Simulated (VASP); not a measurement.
# Ta (Im-3m) in VASP: a series of runs, part 2 of 2

VASP 6.6.1. Earlier steps stand in the parts before.

## (3) Vibrations by perturbation theory, PBEsol

Input file INCAR:

```
SYSTEM = Ta
  PREC = Accurate
  ENCUT = 520
  EDIFF = 1E-8
  ISMEAR = -1
  SIGMA = 0.05
  LREAL = .FALSE.
  LASPH = .TRUE.
  NELM = 80
  ALGO = Fast
  ISIF = 2
  LWAVE = .FALSE.
  LCHARG = .FALSE.
  GGA = PS
  NBANDS = 12
  IBRION = 8
  NSW = 1
```

Input file KPOINTS:

```
regular mesh
0
G
  8 8 8
  0 0 0
```

Input file POSCAR:

```
Ta
1.0
   -1.6512800000      1.6512800000      1.6512800000
    1.6512800000     -1.6512800000      1.6512800000
    1.6512800000      1.6512800000     -1.6512800000
Ta
1
Direct
    0.0000000000      0.0000000000      0.0000000000
```

Potentials or basis: VASP PAW PBE potentials, release 64 (Ta_pv).

Run with:

```sh
> cat potpaw_PBE.64/Ta_pv/POTCAR > POTCAR
> mpirun -np 1 vasp_std > vasp.out
```

OUTCAR:

```text
SYSTEM = Ta
   PREC = Accurate
   ENCUT = 520
   EDIFF = 1E-8
   ISMEAR = -1
   LREAL = .FALSE.
   LASPH = .TRUE.
   NELM = 80
   ISIF = 2
   GGA = PS
   IBRION = 8
   NSW = 1

 ion  position               nearest neighbor table
   1  0.000  0.000  0.000-

  LATTYP: Found a body centered cubic cell.
 ALAT       =     3.3025600000

  Lattice vectors:

 A1 = (  -1.6512800000,   1.6512800000,   1.6512800000)
 A2 = (   1.6512800000,  -1.6512800000,   1.6512800000)
 A3 = (   1.6512800000,   1.6512800000,  -1.6512800000)

Analysis of symmetry for initial positions (statically):
=====================================================================
 Subroutine PRICEL returns:
 Original cell was already a primitive cell.

 Routine SETGRP: Setting up the symmetry group for a
 body centered cubic supercell.

 Subroutine GETGRP returns: Found 48 space group operations
 (whereof 48 operations were pure point group operations)
 out of a pool of 48 trial point group operations.

The static configuration has the point symmetry O_h .

Analysis of symmetry for dynamics (positions and initial velocities):
=====================================================================
 Subroutine PRICEL returns:
 Original cell was already a primitive cell.

 Routine SETGRP: Setting up the symmetry group for a
 body centered cubic supercell.

 Subroutine GETGRP returns: Found 48 space group operations
 (whereof 48 operations were pure point group operations)
 out of a pool of 48 trial point group operations.

The dynamic configuration has the point symmetry O_h .

[... 529 lines left out ...]
  volume of cell :       18.01
      direct lattice vectors                 reciprocal lattice vectors
    -1.651280000  1.651280000  1.651280000     0.000000000  0.302795407  0.302795407
     1.651280000 -1.651280000  1.651280000     0.302795407  0.000000000  0.302795407
     1.651280000  1.651280000 -1.651280000     0.302795407  0.302795407  0.000000000

 POSITION                                       TOTAL-FORCE (eV/Angst)
 -----------------------------------------------------------------------------------
      0.00000      0.00000      0.00000        -0.000000      0.000000     -0.000000
 -----------------------------------------------------------------------------------
    total drift:                                0.000000      0.000000     -0.000000

  FREE ENERGIE OF THE ION-ELECTRON SYSTEM (eV)
  ---------------------------------------------------
  free  energy   TOTEN  =       -12.5764257197 eV

  energy  without entropy=      -12.5691767811  energy(sigma->0) =      -12.57280125

[... ionic steps 2 to 3 ...]

--------------------------------------- Ionic step        4  -------------------------------------------

 Free energy of the ion-electron system (eV)
  ---------------------------------------------------
  ---------------------------------------------------
  free energy    TOTEN  =        -0.15448039 eV

  energy without entropy =       -0.15448039

------------------------ aborting loop because EDIFF is reached ----------------------------------------

 INTERNAL STRAIN TENSOR  FOR ION    1  DIRECTION 1   (eV/Angst):
 -----------------------------------------------------------------------------
     0.02374 -0.00000 -0.00000
    -0.00000  0.00835  0.00000
    -0.00000  0.00000  0.00835

 INTERNAL STRAIN TENSOR FOR ION    1 for displacements in x,y,z  (eV/Angst):
          X           Y           Z          XY          YZ          ZX
  --------------------------------------------------------------------------------
  x     0.00000     0.00000     0.00000     0.00000     0.00000     0.00000
  y     0.00000     0.00000     0.00000     0.00000     0.00000     0.00000
  z     0.00000     0.00000     0.00000     0.00000     0.00000     0.00000

 SECOND DERIVATIVES (NOT SYMMETRIZED)
 ------------------------------------
               1X          1Y          1Z
  1X    -0.009637    0.000000    0.000000
  1Y     0.000000   -0.009637    0.000000
  1Z     0.000000    0.000000   -0.009637

 Eigenvectors and eigenvalues of the dynamical matrix
 ----------------------------------------------------

   1 f  =    0.114090 THz     0.716851 2PiTHz    3.805644 cm-1     0.471840 meV
             X         Y         Z           dx          dy          dz
      0.000000  0.000000  0.000000     1.000000    0.000000    0.000000

   2 f  =    0.114090 THz     0.716851 2PiTHz    3.805644 cm-1     0.471840 meV
             X         Y         Z           dx          dy          dz
      0.000000  0.000000  0.000000     0.000000    1.000000    0.000000

   3 f  =    0.114090 THz     0.716851 2PiTHz    3.805644 cm-1     0.471840 meV
             X         Y         Z           dx          dy          dz
      0.000000  0.000000  0.000000     0.000000    0.000000    1.000000

--------------------------------------------------------------------------------------------------------

 ELASTIC MODULI CONTR FROM IONIC RELAXATION (kBar)
 Direction    XX          YY          ZZ          XY          YZ          ZX
 --------------------------------------------------------------------------------
 XX           0.0000      0.0000      0.0000      0.0000      0.0000      0.0000
 YY           0.0000      0.0000      0.0000      0.0000      0.0000      0.0000
 ZZ           0.0000      0.0000      0.0000      0.0000      0.0000      0.0000
 XY           0.0000      0.0000      0.0000      0.0000      0.0000      0.0000
 YZ           0.0000      0.0000      0.0000      0.0000      0.0000      0.0000
 ZX           0.0000      0.0000      0.0000      0.0000      0.0000      0.0000
 --------------------------------------------------------------------------------
```

OSZICAR:

```text
N       E                     dE             d eps       ncg     rms          rms(c)
DAV:   1     0.585731932532E+02    0.58573E+02   -0.61981E+03   696   0.887E+02
DAV:   2    -0.119686080614E+02   -0.70542E+02   -0.68462E+02   776   0.240E+02
DAV:   3    -0.130647131040E+02   -0.10961E+01   -0.10750E+01   836   0.280E+01
DAV:   4    -0.130677360528E+02   -0.30229E-02   -0.30226E-02   788   0.155E+00
[... 28 lines left out ...]
RMM:   8    -0.154480360270E+00    0.10554E-05   -0.13057E-07  2464   0.126E-03    0.664E-05
RMM:   9    -0.154480303406E+00    0.56864E-07   -0.17761E-07  2795   0.375E-04    0.293E-05
RMM:  10    -0.154480438049E+00   -0.13464E-06   -0.10435E-07  2961   0.202E-04    0.250E-06
RMM:  11    -0.154480392787E+00    0.45262E-07   -0.71723E-08  3076   0.153E-04    0.159E-06
RMM:  12    -0.154480393790E+00   -0.10036E-08   -0.10080E-08  3078   0.138E-04    0.160E-06
 Linear response finished
```

stdout:

```text
POSCAR found type information on POSCAR Ta
 POSCAR found :  1 types and       1 ions
 scaLAPACK will be used
 -----------------------------------------------------------------------------
|                                                                             |
|                                                                             |
|     You enforced a specific xc type in the INCAR file but a different       |
|     I HOPE YOU KNOW WHAT YOU ARE DOING!                                     |
|                                                                             |
 -----------------------------------------------------------------------------

 LDA part: xc-table for (Slater+PW92), standard interpolation
 POSCAR, INCAR and KPOINTS ok, starting setup
 FFT: planning ... GRIDC
 FFT: planning ... GRID_SOFT
 FFT: planning ... GRID
 WAVECAR not read
 entering main loop
 Linear response reoptimize wavefunctions to high precision
 Linear response DOF=           1
 Linear response progress:
 first order change of Fermi-energy   0.31454E-03
 force on displaced ion       1 direction 1 :  -0.010   0.000   0.000
 Linear response finished
```

Wall time 16 s (1 thread of Intel Xeon 6975P-C (Granite Rapids), shared host); peak memory 0.16 GiB.

Caveat: the PAW data sets were made with another functional, which shifts forces and pressure a little; spin-orbit coupling is left out, which moves the levels of the heavy elements.

## (4) Elastic constants, LDA

Input file INCAR:

```
SYSTEM = Ta
PREC     = Accurate       ! precision mode
ENCUT    = 600            ! plane-wave cutoff, eV
EDIFF    = 1E-8           ! SCF threshold, eV
ISMEAR   = -1             ! smearing method
SIGMA    = 0.05           ! smearing width, eV
LREAL    = .FALSE.        ! projectors in reciprocal space
LASPH    = .TRUE.         ! aspherical terms in the spheres
NELM     = 80             ! most SCF steps
ALGO     = Normal         ! electronic algorithm
ISIF     = 3              ! what is computed and relaxed
LWAVE    = .FALSE.        ! write WAVECAR
LCHARG   = .FALSE.        ! write CHGCAR
IBRION   = 6              ! ionic algorithm
NFREE    = 2            
POTIM    = 0.015          ! step
NSW      = 1              ! ionic steps
```

KPOINTS is that of step 3.

POSCAR is that of step 3.

Potentials or basis: VASP PAW LDA potentials, release 64 (Ta_pv).

Run with:

```sh
> cat potpaw_LDA.64/Ta_pv/POTCAR > POTCAR
> mpirun -np 1 vasp_std > vasp.out
```

Wall time 82 s (1 thread of Intel Xeon 6975P-C, shared host); peak memory 0.19 GiB.

Results (log left out):

- Elastic constants C11, C12, C44: 274, 149, 101 GPa
- Voigt bulk modulus: 191 GPa

Elastic tensor in Voigt notation (GPa, in the Cartesian axes of the cell as first typed):
```
274 149 149   0   0   0
149 274 149   0   0   0
149 149 274   0   0   0
  0   0   0 101   0   0
  0   0   0   0 101   0
  0   0   0   0   0 101
```

Clamped-ion elastic tensor (GPa):
```
274 149 149   0   0   0
149 274 149   0   0   0
149 149 274   0   0   0
  0   0   0 101   0   0
  0   0   0   0 101   0
  0   0   0   0   0 101
```

Pressure term: the cell is under a tension of 9.8 GPa (a pressure of −9.8 GPa), the mean of the first three numbers on OUTCAR's first "in kB" line. That line isn't among those quoted here. By the convention of its IBRION = 6 tables, VASP leaves the pressure out of the nine constants of the upper-left block (C11, C12, …, C33). The slopes of stress against strain, which give the moduli and decide stability, include it. So 9.8 GPa was taken from those nine, and the others, such as C44, are unchanged. That makes C11 274 GPa in place of 284, and the Voigt bulk modulus 191 GPa in place of 201.

Caveat: the cell is under stress, which shifts elastic constants; spin-orbit coupling is left out, which moves the levels of the heavy elements.

## (5) Elastic constants, PBEsol

Input file INCAR:

```
SYSTEM = Ta
PREC = Accurate
ENCUT = 600
EDIFF = 1E-8
ISMEAR = -1
SIGMA = 0.05
LREAL = .False.
LASPH = .True.
NELM = 80
ALGO = Normal
ISIF = 3
LWAVE = .False.
LCHARG = .True.
GGA = PS
IBRION = 6
NFREE = 2
POTIM = 0.015
NSW = 1
```

Input file KPOINTS:

```
regular mesh
0
Gamma
  8 8 8
  0 0 0
```

POSCAR is that of step 4.

Potentials or basis: VASP PAW PBE potentials, release 64 (Ta_pv).

Run with:

```sh
> cat potpaw_PBE.64/Ta_pv/POTCAR > POTCAR
> mpirun -np 1 vasp_std > vasp.out
```

OUTCAR:

```text
SYSTEM = Ta
   PREC = Accurate
   ENCUT = 600
   EDIFF = 1E-8
   ISMEAR = -1
   LREAL = .False.
   LASPH = .True.
   NELM = 80
   ISIF = 3
   GGA = PS
   IBRION = 6
   NFREE = 2
   POTIM = 0.015
   NSW = 1

 ion  position               nearest neighbor table
   1  0.000  0.000  0.000-

  LATTYP: Found a body centered cubic cell.
 ALAT       =     3.3025600000

  Lattice vectors:

 A1 = (  -1.6512800000,   1.6512800000,   1.6512800000)
 A2 = (   1.6512800000,  -1.6512800000,   1.6512800000)
 A3 = (   1.6512800000,   1.6512800000,  -1.6512800000)

Analysis of symmetry for initial positions (statically):
=====================================================================
 Subroutine PRICEL returns:
 Original cell was already a primitive cell.

 Routine SETGRP: Setting up the symmetry group for a
 body centered cubic supercell.

 Subroutine GETGRP returns: Found 48 space group operations
 (whereof 48 operations were pure point group operations)
 out of a pool of 48 trial point group operations.

The static configuration has the point symmetry O_h .

Analysis of symmetry for dynamics (positions and initial velocities):
=====================================================================
 Subroutine PRICEL returns:
 Original cell was already a primitive cell.

[... 630 lines left out ...]
      6       6.5961      0.00000
      7       7.2802      0.00000
      8      10.7664      0.00000
      9      10.8443      0.00000

 [... further k-points ...]
[... 5 lines left out ...]
  --------------------------------------------------------------------------------------
  -------------------------------------------------------------------------------------
  Total       -0.6303448     -0.6303448     -0.6303448      0.0000000     -0.0000000      0.0000000
  in kB      -56.0746563    -56.0746563    -56.0746563      0.0000000     -0.0000000      0.0000000
  external PRESSURE =     -56.0746563 kB  Pullay stress =       0.0000000 kB
[... 16 lines left out ...]
  FREE ENERGIE OF THE ION-ELECTRON SYSTEM (eV)
  ---------------------------------------------------
  free  energy   TOTEN  =       -12.5766316538 eV

  energy  without entropy=      -12.5693826652  energy(sigma->0) =      -12.57300716

 INTERNAL STRAIN TENSORS FROM STRAINED CELLS
 ============================================

 INTERNAL STRAIN TENSOR FOR ION    1 for displacements in x,y,z  (eV/Angst):
          X           Y           Z          XY          YZ          ZX
  --------------------------------------------------------------------------------
  x     0.00000    -0.00000     0.00000     0.00000    -0.00000     0.00000
  y    -0.00000    -0.00000     0.00000     0.00000     0.00000    -0.00000
  z    -0.00000    -0.00000    -0.00000     0.00000    -0.00000     0.00000

 INTERNAL STRAIN TENSORS FROM DISPLACED ATOMS
 ============================================

 INTERNAL STRAIN TENSOR FOR ION    1 for displacements in x,y,z  (eV/Angst):
          X           Y           Z          XY          YZ          ZX
  --------------------------------------------------------------------------------
  x     0.00000     0.00000     0.00000     0.00000     0.00000     0.00000
  y     0.00000     0.00000     0.00000     0.00000     0.00000     0.00000
  z     0.00000     0.00000     0.00000     0.00000     0.00000     0.00000

 Eigenvectors and eigenvalues of the dynamical matrix
 ----------------------------------------------------

   1 f/i=    0.000000 THz     0.000000 2PiTHz    0.000000 cm-1     0.000000 meV
             X         Y         Z           dx          dy          dz
      0.000000  0.000000  0.000000     0.938343   -0.345705    0.000000

   2 f/i=    0.000000 THz     0.000000 2PiTHz    0.000000 cm-1     0.000000 meV
             X         Y         Z           dx          dy          dz
      0.000000  0.000000  0.000000    -0.345705   -0.938343    0.000000

   3 f/i=    0.000000 THz     0.000000 2PiTHz    0.000000 cm-1     0.000000 meV
             X         Y         Z           dx          dy          dz
      0.000000  0.000000  0.000000     0.000000    0.000000    1.000000

--------------------------------------------------------------------------------------------------------

 ELASTIC MODULI CONTR FROM IONIC RELAXATION (kBar)
 Direction    XX          YY          ZZ          XY          YZ          ZX
 --------------------------------------------------------------------------------
 XX           0.0000      0.0000      0.0000      0.0000      0.0000      0.0000
 YY           0.0000      0.0000      0.0000      0.0000      0.0000      0.0000
 ZZ           0.0000      0.0000      0.0000      0.0000      0.0000      0.0000
 XY           0.0000      0.0000      0.0000      0.0000      0.0000      0.0000
 YZ           0.0000      0.0000      0.0000      0.0000      0.0000      0.0000
 ZX           0.0000      0.0000      0.0000      0.0000      0.0000      0.0000
 --------------------------------------------------------------------------------

 TOTAL ELASTIC MODULI (kBar)
 Direction    XX          YY          ZZ          XY          YZ          ZX
 --------------------------------------------------------------------------------
 XX        2821.5062   1615.6058   1615.6058     -0.0000      0.0000     -0.0000
 YY        1615.6058   2821.5062   1615.6058     -0.0000      0.0000      0.0000
 ZZ        1615.6058   1615.6058   2821.5062      0.0000      0.0000     -0.0000
 XY          -0.0000     -0.0000      0.0000   1065.8083      0.0000      0.0000
 YZ           0.0000      0.0000      0.0000      0.0000   1065.8083      0.0000
 ZX          -0.0000      0.0000     -0.0000      0.0000      0.0000   1065.8083
 --------------------------------------------------------------------------------
```

OSZICAR:

```text
N       E                     dE             d eps       ncg     rms          rms(c)
DAV:   1     0.491157040202E+02    0.49116E+02   -0.70742E+03   522   0.131E+03
DAV:   2    -0.122029938232E+02   -0.61319E+02   -0.60403E+02   628   0.255E+02
DAV:   3    -0.130590410454E+02   -0.85605E+00   -0.83085E+00   635   0.293E+01
[... 162 lines left out ...]
DAV:   4    -0.125766307079E+02    0.54975E-05   -0.12031E-04   560   0.124E-01    0.472E-03
DAV:   5    -0.125766314536E+02   -0.74575E-06   -0.26075E-06   588   0.196E-02    0.124E-03
DAV:   6    -0.125766315945E+02   -0.14083E-06   -0.85137E-08   548   0.345E-03    0.298E-04
DAV:   7    -0.125766316551E+02   -0.60575E-07   -0.50464E-09   335   0.865E-04    0.198E-05
DAV:   8    -0.125766316538E+02    0.12151E-08   -0.39695E-10   266   0.266E-04
  15 F= -.12576632E+02 E0= -.12573007E+02  d E =-.724899E-02
```

Run time: 1.8 min. Hardware: 1 thread of AMD EPYC 9R45 (Zen 5), shared host; peak memory 0.16 GiB.

Results:

- Elastic constants C11, C12, C44: 277, 156, 107 GPa
- Voigt bulk modulus: 196 GPa

Elastic tensor in Voigt notation (GPa, in the Cartesian axes of the cell as first typed):
```
277 156 156   0   0   0
156 277 156   0   0   0
156 156 277   0   0   0
  0   0   0 107   0   0
  0   0   0   0 107   0
  0   0   0   0   0 107
```

Clamped-ion elastic tensor (GPa):
```
277 156 156   0   0   0
156 277 156   0   0   0
156 156 277   0   0   0
  0   0   0 107   0   0
  0   0   0   0 107   0
  0   0   0   0   0 107
```

Pressure term: here the cell is under a tension of 5.6 GPa (a pressure of −5.6 GPa), so 5.6 GPa was taken from the nine constants of the upper-left block (C11, C12, …, C33). The stress quoted in this step is from later in the run. That makes C11 277 GPa in place of 282, and the Voigt bulk modulus 196 GPa in place of 202. The table in the OUTCAR excerpt is as VASP printed it.

Caveat: the cell is under stress, which shifts elastic constants; the PAW data sets were made with another functional, which shifts forces and pressure a little; spin-orbit coupling is left out, which moves the levels of the heavy elements.
